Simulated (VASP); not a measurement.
# TaSe2 in VASP: single point with PBEsol+D3(BJ)

Aim: the single point of TaSe2 with PBEsol+D3(BJ).

Everything below comes from runs of VASP 6.6.1. Logs are shortened: lines on timing, memory, paths and dates and some standing lists are left out, and cuts for length are marked.

## Step 1: The cell of the first run

The cell holds a slab with vacuum, 3 atoms: a = 3.450 Å, b = 3.450 Å, c = 25.180 Å, α = 90.00°, β = 90.00°, γ = 120.00°.

## Step 2: Single point, PBEsol+D3(BJ)

File INCAR:

```
  PREC = Accurate
  ENCUT = 400
  EDIFF = 1E-6
  ISMEAR = 0
  SIGMA = 0.04
  LREAL = F
  LASPH = T
  NELM = 120
  ALGO = Normal
  ISIF = 2
  LWAVE = F
  LCHARG = F
  LDIPOL = T
  IDIPOL = 3
  DIPOL = 0.5 0.5 0.630
  GGA = PS
  IVDW = 12
  NBANDS = 18
  GGA_COMPAT = F
  NELMDL = -8
```

File KPOINTS:

```
regular mesh
0
Gamma
  12 12 1
```

File POSCAR:

```
TaSe2
1.0
    3.4500127842      0.0000000000      0.0000000000
   -1.7250063921      2.9877987146      0.0000000000
    0.0000000000      0.0000000000     25.1800000000
Se Ta
2 1
Direct
    0.3333333333      0.6666666667      0.5643463092
    0.3333333333      0.6666666667      0.6955763932
    0.6666666667      0.3333333333      0.6297811256
```

Potentials or basis: VASP PAW PBE potentials, release 64 (Se, Ta_pv).

On the command line:

```bash
$ cat potpaw_PBE.64/Se/POTCAR potpaw_PBE.64/Ta_pv/POTCAR > POTCAR
$ mpirun -np 1 vasp_std > vasp.out
```

OUTCAR:

```text
PREC = Accurate
   ENCUT = 400
   EDIFF = 1E-6
   ISMEAR = 0
   LREAL = F
   LASPH = T
   NELM = 120
   ISIF = 2
   GGA = PS
   IVDW = 12
   NELMDL = -8
 IVDW          = 12

 ion  position               nearest neighbor table
   1  0.333  0.667  0.564-   3 2.59   3 2.59   3 2.59
   2  0.333  0.667  0.696-   3 2.59   3 2.59   3 2.59
   3  0.667  0.333  0.630-   1 2.59   1 2.59   1 2.59   2 2.59   2 2.59   2 2.59

  LATTYP: Found a hexagonal cell.
 ALAT       =     3.4500127842
 C/A-ratio  =     7.2985236795

  Lattice vectors:

 A1 = (   3.4500127842,   0.0000000000,   0.0000000000)
 A2 = (  -1.7250063921,   2.9877987146,   0.0000000000)
 A3 = (   0.0000000000,   0.0000000000,  25.1800000000)

Analysis of symmetry for initial positions (statically):
=====================================================================
 Subroutine PRICEL returns:
 Original cell was already a primitive cell.

 Routine SETGRP: Setting up the symmetry group for a
 hexagonal supercell.

 Subroutine GETGRP returns: Found  6 space group operations
 (whereof  6 operations were pure point group operations)
 out of a pool of 24 trial point group operations.

The static configuration has the point symmetry C_3v.

Analysis of symmetry for dynamics (positions and initial velocities):
=====================================================================
 Subroutine PRICEL returns:
 Original cell was already a primitive cell.

 Routine SETGRP: Setting up the symmetry group for a
 hexagonal supercell.

 Subroutine GETGRP returns: Found  6 space group operations
 (whereof  6 operations were pure point group operations)
 out of a pool of 24 trial point group operations.

The dynamic configuration has the point symmetry C_3v.

 Subroutine INISYM returns: Found  6 space group operations
 (whereof  6 operations are pure point group operations),
 and found     1 'primitive' translations

----------------------------------------------------------------------------------------

                                     Primitive cell

  volume of cell :     259.5540

  direct lattice vectors                    reciprocal lattice vectors
     3.450012784  0.000000000  0.000000000     0.289853998  0.167347284  0.000000000
    -1.725006392  2.987798715  0.000000000     0.000000000  0.334694568  0.000000000
     0.000000000  0.000000000 25.180000000     0.000000000  0.000000000  0.039714059

  length of vectors
     3.450012784  3.450012784 25.180000000     0.334694568  0.334694568  0.039714059

  position of ions in fractional coordinates (direct lattice)
     0.333333333  0.666666667  0.564346309
     0.333333333  0.666666667  0.695576393
     0.666666667  0.333333333  0.629781126

  ion indices of the primitive-cell ions
   primitive index   ion index
                 1           1
                 2           2
                 3           3

----------------------------------------------------------------------------------------

 KPOINTS: regular mesh

Automatic generation of k-mesh.
 Grid dimensions read from file:
 generate k-points for:   12   12    1

 Generating k-lattice:

  Cartesian coordinates                     Fractional coordinates (reciprocal lattice)
     0.024154500  0.013945607  0.000000000     0.083333333  0.000000000  0.000000000
     0.000000000  0.027891214  0.000000000     0.000000000  0.083333333  0.000000000
     0.000000000  0.000000000  0.039714059     0.000000000  0.000000000  1.000000000

  Length of vectors
     0.027891214  0.027891214  0.039714059

  Shift w.r.t. Gamma in fractional coordinates (k-lattice)
     0.000000000  0.000000000  0.000000000

 Subroutine IBZKPT returns following result:
 ===========================================

 Found     19 irreducible k-points:

 Following reciprocal coordinates:
            Coordinates               Weight
  0.000000  0.000000  0.000000      1.000000
  0.083333  0.000000  0.000000      6.000000
  0.166667  0.000000  0.000000      6.000000
  0.250000  0.000000  0.000000      6.000000
  0.333333  0.000000  0.000000      6.000000
  0.416667 -0.000000  0.000000      6.000000
[... 11 lines left out ...]
  0.333333  0.250000  0.000000     12.000000
  0.333333  0.333333  0.000000      2.000000
   k-points           NKPTS =     19   k-points in BZ     NKDIM =     19   number of bands    NBANDS=     18
   number of dos      NEDOS =    301   number of ions     NIONS =      3
   total plane-waves  NPLWV =  96768
   dimension x,y,z NGX =    24 NGY =   24 NGZ =  168
   dimension x,y,z NGXF=    48 NGYF=   48 NGZF=  336
   ions per type =               2   1
   NGX,Y,Z   is equivalent  to a cutoff of  11.56, 11.56, 11.09 a.u.
   NGXF,Y,Z  is equivalent  to a cutoff of  23.13, 23.13, 22.18 a.u.
 SYSTEM =  unknown system
   PREC   = accura    normal or accurate (medium, high low for compatibility)
   ISTART =      0    job   : 0-new  1-cont  2-samecut
   ICHARG =      2    charge: 1-file 2-atom 10-const
   ISPIN  =      1    spin polarized calculation?
   LNONCOLLINEAR =      F non collinear calculations
   LSORBIT =      F    spin-orbit coupling
   LASPH  =      T    aspherical Exc in radial PAW
   ENCUT  =  400.0 eV  29.40 Ry    5.42 a.u.   5.63  5.63 41.06*2*pi/ulx,y,z
   NELM   =    120;   NELMIN=  2; NELMDL= -8     # of ELM steps
   EDIFF  = 0.1E-05   stopping-criterion for ELM
   LREAL  =      F    real-space projection
   EDIFFG = 0.1E-04   stopping-criterion for IOM
   NSW    =      0    number of steps for IOM
   IBRION =     -1    ionic relax: 0-MD 1-quasi-New 2-CG
   NFREE  =      0    steps in history (QN), initial steepest desc. (CG)
   ISIF   =      2    stress and relaxation
   ISYM   =      2    0-nonsym 1-usesym 2-fastsym
   POTIM  = 0.5000    time-step for ionic-motion
   TEBEG  =    0.0;   TEEND  =   0.0 temperature during run
   PSTRESS=    0.0 pullay stress
   NELECT =      23.0000    total number of electrons
   NUPDOWN=      -1.0000    fix difference up-down
   EMIN   =  10.00;   EMAX   =-10.00  energy-range for DOS
   EFERMI =   0.00;   METHOD = LEGACY
   ISMEAR =     0;   SIGMA  =   0.04  broadening in eV -4-tet -1-fermi 0-gaus
   EFERMI_NEDOS =   21; number of points for ismear=-14 and -15
   IALGO  =     38    algorithm
   IMIX   =      4    mixing-type and parameters
     AMIX     =   0.40;   BMIX     =  1.00
     AMIX_MAG =   1.60;   BMIX_MAG =  1.00
  volume/ion in A,a.u.               =      86.52       583.85
  Fermi-wavevector in a.u.,A,eV,Ry     =   0.729863  1.379242  7.247829  0.532700
  Thomas-Fermi vector in A             =   1.821691
   LORBIT       =      0    0 simple, 1 ext, 2 COOP (PROOUT), +10 PAW based schemes
   GGA     = PS    functional components
   LHFCALC =     F    Hartree Fock is set to
   AEXX    =    0.0000 exact exchange contribution
   IVDW    =    12    specifies the selected vdW correction
   LEPSILON=     F    determine dielectric tensor
   LRPA    =     F    only Hartree local field effects (RPA)
 non-spin polarized calculation
 Gauss-broadening in eV      SIGMA  =   0.04
  energy-cutoff  :      400.00
  volume of cell :      259.55
 maximum number of plane-waves:      4760
 NGX is ok and might be reduce to    24
   NGX = 11   NGY = 11   NGZ = 83

 dipolmoment           0.000000      0.000000     -0.000001 electrons x Angstroem

 number of electron      22.9999998 magnetization

 dipolmoment           0.000000      0.000000      0.000901 electrons x Angstroem

 Free energy of the ion-electron system (eV)
  ---------------------------------------------------
  ext. energy  EPLUGINS =         0.00000000
  ---------------------------------------------------
  free energy    TOTEN  =       -22.67426134 eV

  energy without entropy =      -22.67230847  energy(sigma->0) =      -22.67328491

 E-fermi :  -3.1295     XC(G=0):  -3.0382

 val. band max:       -3.1534812804   @ k =   0.1667   0.1667   0.0000
 cond. band min:      -3.0130524374   @ k =   0.3333   0.1667   0.0000
 fundamental gap:      0.1404288430
 Fermi energy:        -3.1295450129

 k-point     1 :       0.0000    0.0000    0.0000
  band No.  band energies     occupation
      1     -37.6191      2.00000
      2     -37.5534      2.00000
      3     -37.5534      2.00000
      4     -17.1876      2.00000
      5     -15.9011      2.00000
      6      -8.5643      2.00000
[... 10 lines left out ...]
     17       1.0793      0.00000
     18       2.1391      0.00000

 k-point     2 :       0.0833    0.0000    0.0000
  band No.  band energies     occupation
      1     -37.6163      2.00000
      2     -37.5676      2.00000
      3     -37.5567      2.00000
      4     -17.0988      2.00000
      5     -15.8643      2.00000
      6      -8.4475      2.00000
[... 10 lines left out ...]
     17       1.5876      0.00000
     18       2.2693      0.00000

 k-point     3 :       0.1667    0.0000    0.0000
  band No.  band energies     occupation
      1     -37.6085      2.00000
      2     -37.6064      2.00000
      3     -37.5656      2.00000
      4     -16.8461      2.00000
      5     -15.7599      2.00000
      6      -8.1228      2.00000
[... 10 lines left out ...]
     17       2.3013      0.00000
     18       2.6244      0.00000

 k-point     4 :       0.2500    0.0000    0.0000
  band No.  band energies     occupation
      1     -37.6589      2.00000
      2     -37.5978      2.00000
      3     -37.5778      2.00000
      4     -16.4730      2.00000
      5     -15.6071      2.00000
      6      -7.7230      2.00000
[... 270 lines left out ...]
      4     -15.6012      2.00000
      5     -15.2475      2.00000
      6      -7.9863      2.00000
[... 10 lines left out ...]
     17       3.4026      0.00000
     18       4.4520      0.00000

 k-point    18 :       0.3333    0.2500    0.0000
  band No.  band energies     occupation
      1     -37.7267      2.00000
      2     -37.6617      2.00000
      3     -37.5724      2.00000
      4     -15.4180      2.00000
      5     -15.1705      2.00000
      6      -7.9944      2.00000
[... 10 lines left out ...]
     17       2.9470      0.00000
     18       4.1995      0.00000

 k-point    19 :       0.3333    0.3333    0.0000
  band No.  band energies     occupation
      1     -37.7121      2.00000
      2     -37.6850      2.00000
      3     -37.5710      2.00000
      4     -15.3520      2.00000
      5     -15.1401      2.00000
      6      -7.7500      2.00000
[... 10 lines left out ...]
     17       3.2196      0.00000
     18       3.5368      0.00000

------------------------ aborting loop because EDIFF is reached ----------------------------------------

 vacuum level on the upper side and lower side of the slab       (xc-potential included)        -0.002        -0.018

 Edisp (eV)   -0.80201

 E8    (eV) :    -0.5637

  FORCE on cell =-STRESS in cart. coord.  units (eV):
  Direction    XX          YY          ZZ          XY          YZ          ZX
  --------------------------------------------------------------------------------------
  -------------------------------------------------------------------------------------
  Total      -1.38735    -1.38735     0.24988    -0.00000    -0.00000     0.00000
  in kB      -8.56383    -8.56383     1.54246    -0.00000    -0.00000     0.00000
  external pressure =       -5.20 kB  Pullay stress =        0.00 kB

 VOLUME and BASIS-vectors are now :
 -----------------------------------------------------------------------------
  energy-cutoff  :      400.00
  volume of cell :      259.55
      direct lattice vectors                 reciprocal lattice vectors
     3.450012784  0.000000000  0.000000000     0.289853998  0.167347284  0.000000000
    -1.725006392  2.987798715  0.000000000     0.000000000  0.334694568  0.000000000
     0.000000000  0.000000000 25.180000000     0.000000000  0.000000000  0.039714059

 POSITION                                       TOTAL-FORCE (eV/Angst)
 -----------------------------------------------------------------------------------
     -0.00000      1.99187     14.21024        -0.000000     -0.000000     -0.130882
     -0.00000      1.99187     17.51461         0.000000     -0.000000      0.038180
      1.72501      0.99593     15.85789        -0.000000      0.000000      0.092702
 -----------------------------------------------------------------------------------
    total drift:                               -0.000000      0.000000     -0.000453

  FREE ENERGIE OF THE ION-ELECTRON SYSTEM (eV)
  ---------------------------------------------------
  free  energy   TOTEN  =       -23.4762725685 eV

  energy  without entropy=      -23.4743196993  energy(sigma->0) =      -23.47529613

 vacuum level on the upper side and lower side of the slab         2.378         2.363
```

It took 1.9 min on 1 thread of Intel Xeon Platinum 8488C (Sapphire Rapids), shared host; peak memory 0.31 GiB.

Results:

```
Free energy                : -23.4763 eV
Largest force              : 0.131 eV/Å
Band gap on the k mesh     : zero (an odd number of electrons rules out a gap without spin polarisation)
Dispersion energy per atom : -0.267 eV
```

Forces in eV/Å, atoms in the order of the input:
```
Se   0.000  0.000 -0.131
Se   0.000  0.000  0.038
Ta   0.000  0.000  0.093
```

Caveat: the PAW data sets were made with another functional, which shifts forces and pressure a little; spin-orbit coupling is left out, which moves the levels of the heavy elements.
